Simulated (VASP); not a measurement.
# WS2 (R3m) in VASP: notebook

Runs on WS2. Level: PBEsol. Tasks: single point, relaxation of cell and atoms.

All numbers are computed with VASP 6.6.1; they aren't measurements. Logs are shortened: lines on timing, memory, paths and dates and some standing lists are left out, and cuts for length are marked.

## 1. The cell of the first run

It takes space group R3m (No. 160, trigonal). Conventional cell: a = 3.194 Å, b = 3.194 Å, c = 18.983 Å, α = 90.00°, β = 90.00°, γ = 120.00°. Within 3.2 Å of W (site symmetry 3m) lie 6 S at 2.41 Å and 6 W at 3.19 Å. Within 3.2 Å of S (site symmetry 3m) lie 3 W at 2.41 Å and 7 S at 3.11 to 3.19 Å. Within 3.2 Å of S (site symmetry 3m) lie 3 W at 2.41 Å and 7 S at 3.11 to 3.19 Å.

## 2. Single point, PBEsol (biaxial strain in the a-b plane: +1.5 %)

File INCAR:

```
SYSTEM = WS2
  ALGO = Normal
  EDIFF = 1E-7
  ENCUT = 520
  GGA = PS
  ISIF = 2
  ISMEAR = 0
  LASPH = .TRUE.
  LCHARG = .FALSE.
  LREAL = .FALSE.
  LWAVE = .FALSE.
  NBANDS = 49
  NELM = 80
  PREC = Accurate
  SIGMA = 0.02
```

File KPOINTS:

```
k-points
0
G
  12 12 2
  0 0 0
```

File POSCAR:

```
WS2
1.0
    3.1944877703      0.0000000000      0.0000000000
   -1.5972438852      2.7665075612      0.0000000000
    0.0000000000      0.0000000000     18.9825543032
W S
3 6
Direct
    0.6666666667      0.3333333333      0.3326615702
    0.3333333333      0.6666666667      0.6659949035
    0.0000000000      0.0000000000      0.9993282369
    0.3333333333      0.6666666667      0.2508537506
    0.6666666667      0.3333333333      0.0811180125
    0.0000000000      0.0000000000      0.5841870840
    0.3333333333      0.6666666667      0.4144513458
    0.6666666667      0.3333333333      0.9175204173
    0.0000000000      0.0000000000      0.7477846792
```

Potentials or basis: VASP PAW PBE potentials, release 64 (W_sv, S).

Run with:

```
$ cat potpaw_PBE.64/W_sv/POTCAR potpaw_PBE.64/S/POTCAR > POTCAR
$ mpirun -np 1 vasp_std > vasp.out
```

OUTCAR:

```text
SYSTEM = WS2
   EDIFF = 1E-7
   ENCUT = 520
   GGA = PS
   ISIF = 2
   ISMEAR = 0
   LASPH = .TRUE.
   LREAL = .FALSE.
   NELM = 80
   PREC = Accurate

 ion  position               nearest neighbor table
   1  0.667  0.333  0.333-   7 2.41   7 2.41   7 2.41   4 2.41   4 2.41   4 2.41
   2  0.333  0.667  0.666-   9 2.41   9 2.41   9 2.41   6 2.41   6 2.41   6 2.41
   3  0.000  0.000  0.999-   5 2.41   5 2.41   5 2.41   8 2.41   8 2.41   8 2.41
   4  0.333  0.667  0.251-   1 2.41   1 2.41   1 2.41
   5  0.667  0.333  0.081-   3 2.41   3 2.41   3 2.41
   6  0.000  0.000  0.584-   2 2.41   2 2.41   2 2.41
   7  0.333  0.667  0.414-   1 2.41   1 2.41   1 2.41
   8  0.667  0.333  0.918-   3 2.41   3 2.41   3 2.41
   9  0.000  0.000  0.748-   2 2.41   2 2.41   2 2.41

  LATTYP: Found a hexagonal cell.
 ALAT       =     3.1944877703
 C/A-ratio  =     5.9422842309

  Lattice vectors:

 A1 = (   3.1944877703,   0.0000000000,   0.0000000000)
 A2 = (  -1.5972438852,   2.7665075612,   0.0000000000)
 A3 = (   0.0000000000,   0.0000000000,  18.9825543032)

Analysis of symmetry for initial positions (statically):
=====================================================================
 Subroutine PRICEL returns following result:

  LATTYP: Found a trigonal (rhomboedric) cell.
 ALAT       =     6.5908322216
 COS(alpha) =     0.8825394712

  Lattice vectors:

 A1 = (   1.5972438850,  -0.9221691870,  -6.3275181023)
 A2 = (  -1.5972438848,  -0.9221691873,  -6.3275180985)
 A3 = (  -0.0000000002,   1.8443383742,  -6.3275181023)

   3 primitive cells build up your supercell.

 Routine SETGRP: Setting up the symmetry group for a
 hexagonal supercell.

 Subroutine GETGRP returns: Found  6 space group operations
 (whereof  6 operations were pure point group operations)
 out of a pool of 24 trial point group operations.

The static configuration has the point symmetry C_3v.

Analysis of symmetry for dynamics (positions and initial velocities):
=====================================================================
 Subroutine PRICEL returns following result:

  LATTYP: Found a trigonal (rhomboedric) cell.
 ALAT       =     6.5908322216
 COS(alpha) =     0.8825394712

  Lattice vectors:

 A1 = (   1.5972438850,  -0.9221691870,  -6.3275181023)
 A2 = (  -1.5972438848,  -0.9221691873,  -6.3275180985)
 A3 = (  -0.0000000002,   1.8443383742,  -6.3275181023)

   3 primitive cells build up your supercell.

 Routine SETGRP: Setting up the symmetry group for a
 hexagonal supercell.

 Subroutine GETGRP returns: Found  6 space group operations
 (whereof  6 operations were pure point group operations)
 out of a pool of 24 trial point group operations.

The dynamic configuration has the point symmetry C_3v.

 Subroutine INISYM returns: Found  6 space group operations
 (whereof  6 operations are pure point group operations),
 and found     3 'primitive' translations

----------------------------------------------------------------------------------------

                                     Primitive cell

  volume of cell :      55.9199

  direct lattice vectors                    reciprocal lattice vectors
     1.597243885 -0.922169187 -6.327518102     0.313039233 -0.180733285 -0.052679949
    -1.597243885 -0.922169187 -6.327518099    -0.313039233 -0.180733285 -0.052679949
    -0.000000000  1.844338374 -6.327518102    -0.000000000  0.361466570 -0.052679949

  length of vectors
     6.590832222  6.590832218  6.590832222     0.365285174  0.365285174  0.365285174

  position of ions in fractional coordinates (direct lattice)
     0.000671763  0.000671763  0.000671763
     0.415812916  0.415812916  0.415812916
     0.252215321  0.252215321  0.252215321

  ion indices of the primitive-cell ions
   primitive index   ion index
                 1           1
                 2           8
                 3           5

----------------------------------------------------------------------------------------

 KPOINTS: k-points

Automatic generation of k-mesh.
 Grid dimensions read from file:
 generate k-points for:   12   12    2

 Generating k-lattice:

  Cartesian coordinates                     Fractional coordinates (reciprocal lattice)
     0.026086603  0.015061107  0.000000000     0.083333333 -0.000000000  0.000000000
     0.000000000  0.030122214  0.000000000     0.000000000  0.083333333  0.000000000
     0.000000000  0.000000000  0.026339975     0.000000000  0.000000000  0.500000000

  Length of vectors
     0.030122214  0.030122214  0.026339975

  Shift w.r.t. Gamma in fractional coordinates (k-lattice)
     0.000000000  0.000000000  0.000000000

 Subroutine IBZKPT returns following result:
 ===========================================

 Found     38 irreducible k-points:

 Following reciprocal coordinates:
            Coordinates               Weight
  0.000000  0.000000  0.000000      1.000000
  0.083333  0.000000  0.000000      6.000000
  0.166667  0.000000  0.000000      6.000000
  0.250000  0.000000  0.000000      6.000000
  0.333333  0.000000  0.000000      6.000000
  0.416667  0.000000  0.000000      6.000000
[... 16 lines left out ...]
  0.250000  0.000000  0.500000      6.000000
  0.333333  0.000000  0.500000      6.000000
 [... further k-points ...]
   k-points           NKPTS =     38   k-points in BZ     NKDIM =     38   number of bands    NBANDS=     49
   number of dos      NEDOS =    301   number of ions     NIONS =      9
   total plane-waves  NPLWV =  82944
   dimension x,y,z NGX =    24 NGY =   24 NGZ =  144
   dimension x,y,z NGXF=    48 NGYF=   48 NGZF=  288
   ions per type =               3   6
   NGX,Y,Z   is equivalent  to a cutoff of  12.49, 12.49, 12.61 a.u.
   NGXF,Y,Z  is equivalent  to a cutoff of  24.98, 24.98, 25.22 a.u.
 SYSTEM =  WS2
   PREC   = accura    normal or accurate (medium, high low for compatibility)
   ISTART =      0    job   : 0-new  1-cont  2-samecut
   ICHARG =      2    charge: 1-file 2-atom 10-const
   ISPIN  =      1    spin polarized calculation?
   LNONCOLLINEAR =      F non collinear calculations
   LSORBIT =      F    spin-orbit coupling
   LASPH  =      T    aspherical Exc in radial PAW
   ENCUT  =  520.0 eV  38.22 Ry    6.18 a.u.   5.94  5.94 35.29*2*pi/ulx,y,z
   NELM   =     80;   NELMIN=  2; NELMDL= -5     # of ELM steps
   EDIFF  = 0.1E-06   stopping-criterion for ELM
   LREAL  =      F    real-space projection
   EDIFFG = 0.1E-05   stopping-criterion for IOM
   NSW    =      0    number of steps for IOM
   IBRION =     -1    ionic relax: 0-MD 1-quasi-New 2-CG
   NFREE  =      0    steps in history (QN), initial steepest desc. (CG)
   ISIF   =      2    stress and relaxation
   ISYM   =      2    0-nonsym 1-usesym 2-fastsym
   POTIM  = 0.5000    time-step for ionic-motion
   TEBEG  =    0.0;   TEEND  =   0.0 temperature during run
   PSTRESS=    0.0 pullay stress
   NELECT =      78.0000    total number of electrons
   NUPDOWN=      -1.0000    fix difference up-down
   EMIN   =  10.00;   EMAX   =-10.00  energy-range for DOS
   EFERMI =   0.00;   METHOD = LEGACY
   ISMEAR =     0;   SIGMA  =   0.02  broadening in eV -4-tet -1-fermi 0-gaus
   EFERMI_NEDOS =   21; number of points for ismear=-14 and -15
   IALGO  =     38    algorithm
   IMIX   =      4    mixing-type and parameters
     AMIX     =   0.40;   BMIX     =  1.00
     AMIX_MAG =   1.60;   BMIX_MAG =  1.00
  volume/ion in A,a.u.               =      18.64       125.79
  Fermi-wavevector in a.u.,A,eV,Ry     =   1.268266  2.396676 21.884963  1.608499
  Thomas-Fermi vector in A             =   2.401370
   LORBIT       =      0    0 simple, 1 ext, 2 COOP (PROOUT), +10 PAW based schemes
   GGA     = PS    functional components
   LHFCALC =     F    Hartree Fock is set to
   AEXX    =    0.0000 exact exchange contribution
   IVDW    =     0    specifies the selected vdW correction
   LEPSILON=     F    determine dielectric tensor
   LRPA    =     F    only Hartree local field effects (RPA)
 non-spin polarized calculation
 Gauss-broadening in eV      SIGMA  =   0.02
  energy-cutoff  :      520.00
  volume of cell :      167.76
 maximum number of plane-waves:      4560
 NGX is ok and might be reduce to    24
   NGX = 11   NGY = 11   NGZ = 71

 number of electron      78.0000006 magnetization

 Free energy of the ion-electron system (eV)
  ---------------------------------------------------
  ext. energy  EPLUGINS =         0.00000000
  ---------------------------------------------------
  free energy    TOTEN  =       -75.75924559 eV

  energy without entropy =      -75.75924559  energy(sigma->0) =      -75.75924559

 E-fermi :   6.9123     XC(G=0): -10.7987

 val. band max:        6.7853438917   @ k =   0.0000   0.0000   0.5000
 cond. band min:       7.8514495810   @ k =   0.3333   0.3333   0.5000
 fundamental gap:      1.0661056893
 Fermi energy:         6.9123387875

 k-point     1 :       0.0000    0.0000    0.0000
  band No.  band energies     occupation
      1     -67.8333      2.00000
      2     -67.8333      2.00000
      3     -67.8333      2.00000
      4     -32.0735      2.00000
      5     -32.0735      2.00000
      6     -32.0735      2.00000
[... 41 lines left out ...]
     48       9.2058      0.00000
     49       9.2478      0.00000

 k-point     2 :       0.0833    0.0000    0.0000
  band No.  band energies     occupation
      1     -67.8322      2.00000
      2     -67.8322      2.00000
      3     -67.8322      2.00000
      4     -32.0695      2.00000
      5     -32.0695      2.00000
      6     -32.0695      2.00000
[... 41 lines left out ...]
     48       9.1373      0.00000
     49       9.2168      0.00000

 k-point     3 :       0.1667    0.0000    0.0000
  band No.  band energies     occupation
      1     -67.8293      2.00000
      2     -67.8293      2.00000
      3     -67.8293      2.00000
      4     -32.0586      2.00000
      5     -32.0586      2.00000
      6     -32.0586      2.00000
[... 1081 lines left out ...]
     48       9.5282      0.00000
     49      10.1629      0.00000

 k-point    24 :       0.3333    0.0000    0.5000
  band No.  band energies     occupation
      1     -67.8213      2.00000
      2     -67.8213      2.00000
      3     -67.8213      2.00000
      4     -32.1764      2.00000
      5     -32.1764      2.00000
      6     -32.1764      2.00000
[... 41 lines left out ...]
     48      10.0037      0.00000
     49      10.4888      0.00000

 [... further k-points ...]
[... 5 lines left out ...]
  --------------------------------------------------------------------------------------
  -------------------------------------------------------------------------------------
  Total       -4.4187256     -4.4187256     -0.4342197      0.0000000      0.0000000      0.0000000
  in kB      -42.2007214    -42.2007214     -4.1469837      0.0000000      0.0000000      0.0000000
  external PRESSURE =     -29.5161422 kB  Pullay stress =       0.0000000 kB

 VOLUME and BASIS-vectors are now :
 -----------------------------------------------------------------------------
  energy-cutoff  :      520.00
  volume of cell :      167.76
      direct lattice vectors                 reciprocal lattice vectors
     3.194487770  0.000000000  0.000000000     0.313039233  0.180733285  0.000000000
    -1.597243885  2.766507561  0.000000000     0.000000000  0.361466570  0.000000000
     0.000000000  0.000000000 18.982554303     0.000000000  0.000000000  0.052679949

 POSITION                                       TOTAL-FORCE (eV/Angst)
 -----------------------------------------------------------------------------------
      1.59724      0.92217      6.31477        -0.000000      0.000000     -0.000167
     -0.00000      1.84434     12.64228        -0.000000      0.000000     -0.000167
      0.00000      0.00000     18.96980         0.000000      0.000000     -0.000167
     -0.00000      1.84434      4.76184         0.000000      0.000000      0.036393
      1.59724      0.92217      1.53983        -0.000000      0.000000     -0.036227
      0.00000      0.00000     11.08936         0.000000      0.000000      0.036393
     -0.00000      1.84434      7.86735        -0.000000     -0.000000     -0.036227
      1.59724      0.92217     17.41688         0.000000     -0.000000      0.036393
      0.00000      0.00000     14.19486        -0.000000      0.000000     -0.036227
 -----------------------------------------------------------------------------------
    total drift:                                0.000000      0.000000      0.000071

  FREE ENERGIE OF THE ION-ELECTRON SYSTEM (eV)
  ---------------------------------------------------
  free  energy   TOTEN  =       -75.7592455864 eV

  energy  without entropy=      -75.7592455864  energy(sigma->0) =      -75.75924559
```

Wall time 3.1 min (1 thread of Intel Xeon 6975P-C (Granite Rapids), shared host); peak memory 0.4 GiB.

What came out:

```
Free energy            : -75.7592 eV
Pressure               : -3.0 GPa
Largest force          : 0.036 eV/Å
Band gap on the k mesh : 1.07 eV
```

Forces on the atoms (eV/Å):
```
W    0.000  0.000  0.000
W    0.000  0.000  0.000
W    0.000  0.000  0.000
S    0.000  0.000  0.036
S    0.000  0.000 -0.036
S    0.000  0.000  0.036
S    0.000  0.000 -0.036
S    0.000  0.000  0.036
S    0.000  0.000 -0.036
```

Caveat: the cell differs from its parent crystal (biaxial strain in the a-b plane: +1.5 %); the PAW data sets were made with another functional, which shifts forces and pressure a little; spin-orbit coupling is left out, which moves the levels of the heavy elements; this functional lacks dispersion, which binds layers or chains, so the pressure and a relaxed spacing across them are unreliable. A k mesh can miss the band edges.

## 3. Single point, PBEsol (biaxial strain in the a-b plane: +3.0 %, then relaxed in part)

File INCAR:

```
PREC = Accurate
ENCUT = 520
EDIFF = 1E-6
ISMEAR = 0
SIGMA = 0.02
LREAL = F
LASPH = T
NELM = 100
ALGO = Normal
ISIF = 2
LWAVE = F
LCHARG = F
GGA = PS
NBANDS = 49
```

File KPOINTS:

```
Automatic mesh
0
Gamma
  12 12 2
```

File POSCAR:

```
WS2
1.0
    3.2416969492      0.0000000000      0.0000000000
   -1.6208484746      2.8073919094      0.0000000000
    0.0000000000      0.0000000000     18.7372438219
W S
3 6
Direct
    0.6666666667      0.3333333333      0.3326610999
    0.3333333333      0.6666666667      0.6659944332
    0.0000000000      0.0000000000      0.9993277665
    0.3333333333      0.6666666667      0.2508048775
    0.6666666667      0.3333333333      0.0811673560
    0.0000000000      0.0000000000      0.5841382108
    0.3333333333      0.6666666667      0.4145006893
    0.6666666667      0.3333333333      0.9174715442
    0.0000000000      0.0000000000      0.7478340226
```

Potentials or basis: VASP PAW PBE potentials, release 64 (W_sv, S).

Run with:

```
$ cat potpaw_PBE.64/W_sv/POTCAR potpaw_PBE.64/S/POTCAR > POTCAR
$ mpirun -np 1 vasp_std > vasp.out
```

OUTCAR:

```text
PREC = Accurate
   ENCUT = 520
   EDIFF = 1E-6
   ISMEAR = 0
   LREAL = F
   LASPH = T
   NELM = 100
   ISIF = 2
   GGA = PS

 ion  position               nearest neighbor table
   1  0.667  0.333  0.333-   7 2.42   7 2.42   7 2.42   4 2.42   4 2.42   4 2.42
   2  0.333  0.667  0.666-   9 2.42   9 2.42   9 2.42   6 2.42   6 2.42   6 2.42
   3  0.000  0.000  0.999-   5 2.42   5 2.42   5 2.42   8 2.42   8 2.42   8 2.42
   4  0.333  0.667  0.251-   1 2.42   1 2.42   1 2.42
   5  0.667  0.333  0.081-   3 2.42   3 2.42   3 2.42
   6  0.000  0.000  0.584-   2 2.42   2 2.42   2 2.42
   7  0.333  0.667  0.415-   1 2.42   1 2.42   1 2.42
[... 1476 lines left out ...]
  external PRESSURE =     -51.6216698 kB  Pullay stress =       0.0000000 kB

 VOLUME and BASIS-vectors are now :
 -----------------------------------------------------------------------------
  energy-cutoff  :      520.00
  volume of cell :      170.52
      direct lattice vectors                 reciprocal lattice vectors
     3.241696949  0.000000000  0.000000000     0.308480409  0.178101247  0.000000000
    -1.620848475  2.807391909  0.000000000     0.000000000  0.356202494  0.000000000
     0.000000000  0.000000000 18.737243822     0.000000000  0.000000000  0.053369642

 POSITION                                       TOTAL-FORCE (eV/Angst)
 -----------------------------------------------------------------------------------
      1.62085      0.93580      6.23315        -0.000000      0.000000     -0.000126
     -0.00000      1.87159     12.47890         0.000000      0.000000     -0.000126
      0.00000      0.00000     18.72465         0.000000      0.000000     -0.000126
     -0.00000      1.87159      4.69939         0.000000     -0.000000     -0.019097
      1.62085      0.93580      1.52085        -0.000000     -0.000000      0.019223
      0.00000      0.00000     10.94514        -0.000000     -0.000000     -0.019097
     -0.00000      1.87159      7.76660        -0.000000     -0.000000      0.019223
      1.62085      0.93580     17.19089        -0.000000     -0.000000     -0.019097
      0.00000      0.00000     14.01235        -0.000000     -0.000000      0.019223
 -----------------------------------------------------------------------------------
    total drift:                                0.000000     -0.000000     -0.000175

  FREE ENERGIE OF THE ION-ELECTRON SYSTEM (eV)
  ---------------------------------------------------
  free  energy   TOTEN  =       -75.5755685574 eV

  energy  without entropy=      -75.5755685574  energy(sigma->0) =      -75.57556856
```

Run time: 2.7 min. Hardware: 1 thread of Intel Xeon 6975P-C (Granite Rapids), shared host; peak memory 0.39 GiB.

What came out:

```
Free energy            : -75.5756 eV
Pressure               : -5.2 GPa
Largest force          : 0.019 eV/Å
Band gap on the k mesh : 0.70 eV
```

Forces in eV/Å, atoms in the order of the input:
```
W    0.000  0.000  0.000
W    0.000  0.000  0.000
W    0.000  0.000  0.000
S    0.000  0.000 -0.019
S    0.000  0.000  0.019
S    0.000  0.000 -0.019
S    0.000  0.000  0.019
S    0.000  0.000 -0.019
S    0.000  0.000  0.019
```

Stress tensor (GPa, compression positive):
```
-7.80  0.00  0.00
 0.00 -7.80  0.00
 0.00  0.00  0.11
```

Caveat: the cell differs from its parent crystal (biaxial strain in the a-b plane: +3.0 %, then relaxed in part); the stress differs along the axes, from -8 to 0 GPa; the PAW data sets were made with another functional, which shifts forces and pressure a little; spin-orbit coupling is left out, which moves the levels of the heavy elements; this functional lacks dispersion, which binds layers or chains, so the pressure and a relaxed spacing across them are unreliable.

[end of part 1 of 2]
